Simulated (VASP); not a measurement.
# CsRe (F-43m) in VASP: further runs, part 2 of 2

VASP 6.6.1. Earlier steps stand in the parts before.

## (4) Single point, PBE

File INCAR:

```
PREC     = Accurate       # precision mode
ENCUT    = 600            # plane-wave cutoff, eV
EDIFF    = 1E-6           # SCF threshold, eV
ISMEAR   = 0              # smearing method
SIGMA    = 0.1            # smearing width, eV
LREAL    = F              # projectors in reciprocal space
LASPH    = T              # aspherical terms in the spheres
NELM     = 120            # most SCF steps
ALGO     = Normal         # electronic algorithm
ISIF     = 2              # what is computed and relaxed
LWAVE    = F              # write WAVECAR
LCHARG   = F              # write CHGCAR
GGA      = PE             # functional
NBANDS   = 15             # bands
GGA_COMPAT= F
```

File KPOINTS:

```
Automatic mesh
0
Gamma
  16 16 16
```

File POSCAR:

```
CsRe
1.0
    0.0000000000      3.1270353525      3.1270353525
    3.1270353525      0.0000000000      3.1270353525
    3.1270353525      3.1270353525      0.0000000000
Cs Re
1 1
Direct
    0.2500000000      0.2500000000      0.2500000000
    0.5000000000      0.5000000000      0.5000000000
```

Potentials or basis: VASP PAW PBE potentials, release 64 (Cs_sv, Re).

The run is started by

```sh
cat potpaw_PBE.64/Cs_sv/POTCAR potpaw_PBE.64/Re/POTCAR > POTCAR
mpirun -np 1 vasp_std > vasp.out
```

OUTCAR:

```text
PREC = Accurate
   ENCUT = 600
   EDIFF = 1E-6
   ISMEAR = 0
   LREAL = F
   LASPH = T
   NELM = 120
   ISIF = 2
   GGA = PE

 ion  position               nearest neighbor table
   1  0.250  0.250  0.250-   2 2.71   2 2.71   2 2.71   2 2.71
   2  0.500  0.500  0.500-   1 2.71   1 2.71   1 2.71   1 2.71

  LATTYP: Found a face centered cubic cell.
 ALAT       =     6.2540707050

  Lattice vectors:

 A1 = (   0.0000000000,   3.1270353525,   3.1270353525)
 A2 = (   3.1270353525,   0.0000000000,   3.1270353525)
 A3 = (   3.1270353525,   3.1270353525,   0.0000000000)

Analysis of symmetry for initial positions (statically):
=====================================================================
 Subroutine PRICEL returns:
 Original cell was already a primitive cell.

 Routine SETGRP: Setting up the symmetry group for a
 face centered cubic supercell.

 Subroutine GETGRP returns: Found 24 space group operations
 (whereof 24 operations were pure point group operations)
 out of a pool of 48 trial point group operations.

The static configuration has the point symmetry T_d .

Analysis of symmetry for dynamics (positions and initial velocities):
=====================================================================
 Subroutine PRICEL returns:
 Original cell was already a primitive cell.

 Routine SETGRP: Setting up the symmetry group for a
 face centered cubic supercell.

 Subroutine GETGRP returns: Found 24 space group operations
 (whereof 24 operations were pure point group operations)
 out of a pool of 48 trial point group operations.

The dynamic configuration has the point symmetry T_d .

 Subroutine INISYM returns: Found 24 space group operations
 (whereof 24 operations are pure point group operations),
 and found     1 'primitive' translations

----------------------------------------------------------------------------------------

                                     Primitive cell

  volume of cell :      61.1545

[... 113 lines left out ...]
   GGA     = PE    functional components
   LHFCALC =     F    Hartree Fock is set to
   AEXX    =    0.0000 exact exchange contribution
   IVDW    =     0    specifies the selected vdW correction
   LEPSILON=     F    determine dielectric tensor
   LRPA    =     F    only Hartree local field effects (RPA)
 non-spin polarized calculation
 Gauss-broadening in eV      SIGMA  =   0.10
  energy-cutoff  :      600.00
  volume of cell :       61.15
 maximum number of plane-waves:      2085
   NGX = 17   NGY = 17   NGZ = 17

 number of electron      16.0000000 magnetization

 Free energy of the ion-electron system (eV)
  ---------------------------------------------------
  ext. energy  EPLUGINS =         0.00000000
  ---------------------------------------------------
  free energy    TOTEN  =        -4.82534358 eV

  energy without entropy =       -4.78693495  energy(sigma->0) =       -4.80613926

 E-fermi :   3.1622     XC(G=0):  -9.7393

 val. band max:        3.1620716719   @ k =  -0.3750   0.1875   0.0625
 cond. band min:       3.1638855625   @ k =  -0.2500   0.2500   0.0000
 fundamental gap:      0.0018138905
 Fermi energy:         3.1622053045

 k-point     1 :       0.0000    0.0000    0.0000
  band No.  band energies     occupation
      1     -19.5723      2.00000
      2      -6.5739      2.00000
      3      -6.5739      2.00000
      4      -6.5739      2.00000
      5       0.7187      2.00000
      6       1.8858      2.00000
      7       1.8858      2.00000
      8       4.0058      0.00000
      9       4.0058      0.00000
     10       4.0058      0.00000
     11       6.6380      0.00000
     12       6.6380      0.00000
     13       6.6380      0.00000
     14      10.9378      0.00000
[... 401 lines left out ...]
      2      -6.6549      2.00000
      3      -6.5705      2.00000
      4      -6.5670      2.00000
      5       0.9711      2.00000
      6       1.8052      2.00000
      7       1.8928      2.00000
      8       3.8576      0.00000
      9       3.9046      0.00000
     10       4.0726      0.00000
     11       6.2966      0.00000
     12       6.6848      0.00000
     13       6.7487      0.00000
     14      11.3923      0.00000
     15      11.6214      0.00000

 [... further k-points ...]
[... 5 lines left out ...]
  --------------------------------------------------------------------------------------
  -------------------------------------------------------------------------------------
  Total        0.9396464      0.9396464      0.9396464      0.0000000     -0.0000000      0.0000000
  in kB       24.6176533     24.6176533     24.6176533      0.0000000     -0.0000000      0.0000000
  external PRESSURE =      24.6176533 kB  Pullay stress =       0.0000000 kB

 VOLUME and BASIS-vectors are now :
 -----------------------------------------------------------------------------
  energy-cutoff  :      600.00
  volume of cell :       61.15
      direct lattice vectors                 reciprocal lattice vectors
     0.000000000  3.127035353  3.127035353    -0.159895858  0.159895858  0.159895858
     3.127035353  0.000000000  3.127035353     0.159895858 -0.159895858  0.159895858
     3.127035353  3.127035353  0.000000000     0.159895858  0.159895858 -0.159895858

 POSITION                                       TOTAL-FORCE (eV/Angst)
 -----------------------------------------------------------------------------------
      1.56352      1.56352      1.56352        -0.000000     -0.000000     -0.000000
      3.12704      3.12704      3.12704         0.000000      0.000000      0.000000
 -----------------------------------------------------------------------------------
    total drift:                               -0.000000     -0.000000     -0.000000

  FREE ENERGIE OF THE ION-ELECTRON SYSTEM (eV)
  ---------------------------------------------------
  free  energy   TOTEN  =        -4.8253435801 eV

  energy  without entropy=       -4.7869349479  energy(sigma->0) =       -4.80613926
```

OSZICAR:

```text
N       E                     dE             d eps       ncg     rms          rms(c)
DAV:   1     0.832050141219E+02    0.83205E+02   -0.74929E+03  6545   0.113E+03
DAV:   2    -0.757289224885E+00   -0.83962E+02   -0.77156E+02  7085   0.229E+02
DAV:   3    -0.514952444057E+01   -0.43922E+01   -0.43298E+01  6784   0.596E+01
DAV:   4    -0.518611372276E+01   -0.36589E-01   -0.36309E-01  5062   0.434E+00
DAV:   5    -0.518773458694E+01   -0.16209E-02   -0.16204E-02  7321   0.948E-01    0.127E+01
DAV:   6    -0.489904135726E+01    0.28869E+00   -0.50931E-01  7092   0.110E+01    0.892E+00
DAV:   7    -0.484719504218E+01    0.51846E-01   -0.23606E-01  7274   0.999E+00    0.217E+00
DAV:   8    -0.482586057282E+01    0.21334E-01   -0.42458E-02  7303   0.313E+00    0.299E-01
DAV:   9    -0.482528281465E+01    0.57776E-03   -0.32885E-03  6547   0.410E-01    0.723E-02
DAV:  10    -0.482536391098E+01   -0.81096E-04   -0.41125E-04  7232   0.233E-01    0.321E-02
DAV:  11    -0.482534011868E+01    0.23792E-04   -0.79508E-05  6896   0.614E-02    0.882E-03
DAV:  12    -0.482534355073E+01   -0.34321E-05   -0.68189E-06  5682   0.166E-02    0.353E-03
DAV:  13    -0.482534358008E+01   -0.29343E-07   -0.16655E-07  4359   0.416E-03
   1 F= -.48253436E+01 E0= -.48061393E+01  d E =-.384086E-01
```

It took 2.5 min on 1 thread of Intel Xeon 8481C, shared host; peak memory 0.34 GiB.

Results:

| Quantity | Value |
| --- | --- |
| Free energy | -4.8253 eV |
| Pressure | 2.5 GPa |
| Band gap on the k mesh | zero (bands 8 and 9 overlap by 1.31 eV) |

Levels at points of the mesh, in eV from the Fermi level:
| k point | band 4 | band 5 | band 6 | band 7 | band 8 | band 9 | band 10 | band 11 | band 12 | band 13 |
| --- | --- | --- | --- | --- | --- | --- | --- | --- | --- | --- |
| (0.00, 0.00, 0.00) | -9.74 | -2.44 | -1.28 | -1.28 | 0.84 | 0.84 | 0.84 | 3.48 | 3.48 | 3.48 |
| (0.50, 0.00, 0.00) | -9.68 | -1.25 | -1.08 | -1.08 | -0.21 | -0.09 | -0.09 | 3.66 | 4.73 | 4.73 |
| (0.50, 0.50, 0.00) | -9.66 | -1.98 | -1.81 | -0.51 | -0.51 | -0.45 | 2.20 | 2.57 | 5.46 | 6.63 |

Caveat: spin-orbit coupling is left out, which moves the levels of the heavy elements.

## (5) Summary

| potentials or basis | cell | k mesh | cutoff (eV) | gap on the mesh (eV) | pressure (GPa) |
| --- | --- | --- | --- | --- | --- |
| VASP PAW PBE potentials, release 64 (Cs_sv, Re_sv_GW) | a = 4.422 Å, angles 60.0°, 2 atoms | 16 × 16 × 16 | 560 | none | 1.8 |
| VASP PAW PBE potentials, release 64 (Cs_sv, Re) | a = 4.840 Å, angles 60.0°, 2 atoms | 4 × 4 × 4 | 600 | none | -0.4 |
| VASP PAW PBE potentials, release 64 (Cs_sv, Re) | a = 4.422 Å, angles 60.0°, 2 atoms | 16 × 16 × 16 | 600 | none | 2.5 |

Alike in all rows: task single point; level PBE; no spin polarisation; smearing gaussian 0.1 eV.

Caveats: some runs use coarse meshes; spin-orbit coupling is left out, which moves the levels of the heavy elements.

Absolute energies hang on the potentials; compare differences alone.

The gap in the log of VASP goes by the Fermi energy; the results here count the filled bands.